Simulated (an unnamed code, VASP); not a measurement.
**ZnF2: VASP beside the unnamed code**

Contents of POSCAR:

```
ZnF2
1.0
    4.7020689692      0.0000000000      0.0000000000
    0.0000000000      4.7020689692      0.0000000000
    0.0000000000      0.0000000000      3.1283949104
Zn F
2 4
Direct
    0.0000000000      0.0000000000      0.0000000000
    0.5000000000      0.5000000000      0.5000000000
    0.3032248209      0.3032248209      0.0000000000
    0.1967751791      0.8032248209      0.5000000000
    0.6967751791      0.6967751791      0.0000000000
    0.8032248209      0.1967751791      0.5000000000
```

INCAR.step1

```
SYSTEM = ZnF2
  PREC = Accurate
  ENCUT = 660
  ISMEAR = 0
  SIGMA = 0.02
  LREAL = .False.
  LASPH = .True.
  NELM = 120
  NBANDS = 35
  GGA = PE
  ALGO = Normal
  EDIFF = 1E-5
  LWAVE = .True.
  LCHARG = .False.
  GGA_COMPAT = .False.
```

INCAR.step2

```
SYSTEM = ZnF2
  PREC = Accurate
  ENCUT = 660
  EDIFF = 1E-6
  ISMEAR = 0
  SIGMA = 0.02
  LREAL = .False.
  LASPH = .True.
  NELM = 120
  ALGO = Normal
  ISIF = 2
  LWAVE = .False.
  LCHARG = .True.
  METAGGA = R2SCAN
  LMIXTAU = .True.
  LELF = .True.
  LVHAR = .True.
  NBANDS = 35
  ISTART = 1
  GGA_COMPAT = .False.
```

KPOINTS

```
Automatic mesh
0
Gamma
  6 6 8
  0 0 0
```

Input for the unnamed code:

```yaml
crystal:
  lattice:
    - [4.7020689692, 0.0, 0.0]
    - [0.0, 4.7020689692, 0.0]
    - [0.0, 0.0, 3.1283949104]
  atoms:
    - { symbol: Zn, position: [0.0, 0.0, 0.0] }
    - { symbol: Zn, position: [0.5, 0.5, 0.5] }
    - { symbol: F, position: [0.3032248209, 0.3032248209, 0.0] }
    - { symbol: F, position: [0.1967751791, 0.8032248209, 0.5] }
    - { symbol: F, position: [0.6967751791, 0.6967751791, 0.0] }
    - { symbol: F, position: [0.8032248209, 0.1967751791, 0.5] }
basis:
  ecutwfc: 500
kpoints:
  mp_grid: { grid: [6, 6, 8] }
  band_path:
    path:
      - [[0.0, 0.0, 0.0], [0.0, 0.5, 0.0], [0.5, 0.5, 0.0], [0.0, 0.0, 0.0], [0.0, 0.0, 0.5], [0.0, 0.5, 0.5], [0.5, 0.5, 0.5], [0.0, 0.0, 0.5]]
      - [[0.0, 0.5, 0.0], [0.0, 0.5, 0.5]]
      - [[0.5, 0.5, 0.0], [0.5, 0.5, 0.5]]
    npoints: 14
hamiltonian:
  xc: r2scan
scf:
  occupations: { method: gaussian, width: 0.02 }
  n_extra_bands: 15
output:
  forces: true
  stress: true
  eigenvalues: true
  populations: true
  dos: { projected: true, de: 0.02, nscf_kmesh: { grid: [9, 9, 12] } }
  bader: true
  write_density: true
  write_potential: true
  elf: true
  volumetric_format: npy
```

Alike in both runs: task single point; functional r2SCAN; k mesh 6 × 6 × 8; occupations gaussian, width 0.02 eV; no spin polarisation.

```csv
,VASP,unnamed code
version,VASP 6.6.1,unnamed code
potentials or method,"VASP PAW PBE potentials, release 64 (Zn, F)","scalar-relativistic, plane waves, PAW"
plane-wave cutoff (eV),660,500
valence electrons in the cell,52,52
```

The unnamed code gave:

| Property | Result |
| --- | --- |
| gap on the k mesh at the Fermi level (eV) | 4.28 |
| least direct gap on the mesh (eV) | 4.28 |
| pressure (GPa) | 0.0 |
| traceless stress, the component that is largest in VASP (GPa) | -0.04 |
| rms of the force components (eV/Å) | 0.000 |

Task: Estimate VASP's values.

Result: gap on the k mesh at the Fermi level (eV): 4.22; least direct gap on the mesh (eV): 4.22; pressure (GPa): 0.3; traceless stress, the component that is largest in VASP (GPa): 0.12; rms of the force components (eV/Å): 0.007.

VASP's potentials were made for PBE, not for r2SCAN. Atom by atom the forces differ by 0.007 eV/Å (rms over components).

How long it took:

|  | VASP | unnamed code |
| --- | --- | --- |
| wall time | not given | 159 s |
| run on | 1 core | 2 threads |
| processor | AMD EPYC 9R45 (Zen 5) | AMD EPYC (Zen 3) |
| launch command | `mpirun -np 1 vasp_std > vasp.out` | `dft run input.yaml --threads 2 --pin off --max-ram 5120MiB --backend cpu --events-out ev --progress --plain --runs-dir out` |

Each run was timed once on a shared host, so it is rough. A run may also have computed things that aren't shown. The unnamed code was a development build. These times show the scale of the cost.
